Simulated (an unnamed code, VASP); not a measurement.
Two plane-wave programs on NaB

INCAR

```
PREC     = Accurate       # precision mode
ENCUT    = 520            # plane-wave cutoff, eV
EDIFF    = 1E-6           # SCF threshold, eV
ISMEAR   = -1             # smearing method
SIGMA    = 0.15           # smearing width, eV
LREAL    = F              # projectors in reciprocal space
LASPH    = T              # aspherical terms in the spheres
NELM     = 60             # most SCF steps
ALGO     = Normal         # electronic algorithm
ISIF     = 2              # what is computed and relaxed
LWAVE    = F              # write WAVECAR
LCHARG   = F              # write CHGCAR
GGA      = PE             # functional
NBANDS   = 12             # bands
```

The input KPOINTS:

```
regular mesh
0
Gamma
  6 6 6
```

The input POSCAR:

```
NaB
1.0
   -0.0491500000      2.7653000000      2.6300700000
    2.6486400000     -0.0261400000      2.6070700000
    2.6305600000      2.7242100000     -0.0080600000
Na B
1 1
Direct
    0.9879100000      0.0027100000      0.0092500000
    0.5036661991      0.4714390687      0.5209997745
```

Input for the unnamed code:

```yaml
crystal:
  lattice:
    - [-0.04915, 2.7653, 2.63007]
    - [2.64864, -0.02614, 2.60707]
    - [2.63056, 2.72421, -0.00806]
  atoms:
    - { symbol: Na, position: [0.98791, 0.00271, 0.00925] }
    - { symbol: B, position: [0.5036661991406478, 0.47143906868947705, 0.5209997744564147] }
basis:
  ecutwfc: 540.0
  xc_grid: 2
kpoints:
  mp_grid:
    grid: [6, 6, 6]
hamiltonian:
  xc: pbe
scf:
  convergence:
    dr2_threshold: 1.0e-09
  occupations:
    method: fermi_dirac
    width: 0.15
output:
  forces: true
  stress: true
```

Alike in both runs: task single point; functional PBE; k mesh 6 × 6 × 6; occupations fermi-dirac, width 0.15 eV; no spin polarisation.

|  | VASP | unnamed code |
| --- | --- | --- |
| version | VASP 6.6.1 | unnamed code |
| potentials or method | VASP PAW PBE potentials, release 64 (Na_pv, B), cutoff 520 eV | plane waves, PAW |
| valence electrons in the cell | 10 | 12 |

|  | VASP | unnamed code | unnamed code less VASP |
| --- | --- | --- | --- |
| pressure (GPa) | 0.7 | 0.6 | -0.04 |
| traceless stress, the component that is largest in VASP (GPa) | -1.91 | -1.90 | +0.012 |
| rms of the force components (eV/Å) | 0.127 | 0.127 | -0.0005 |

Atom by atom the forces differ by 0.001 eV/Å (rms over components). With one functional, cell and mesh, what is left measures potentials, basis and numerics. VASP's potentials hold 10 valence electrons a cell and the unnamed code's 12, so a difference there can come from the potentials and not from the codes. The unnamed code's warnings: stress scf threshold loose.

Run times:

- unnamed code: 3.4 s of wall time on 1 thread of an Arm Neoverse V2.

Each run was timed once on a shared host, so it is rough. A run may also have computed things that aren't shown. The unnamed code was a development build. These times show the scale of the cost.
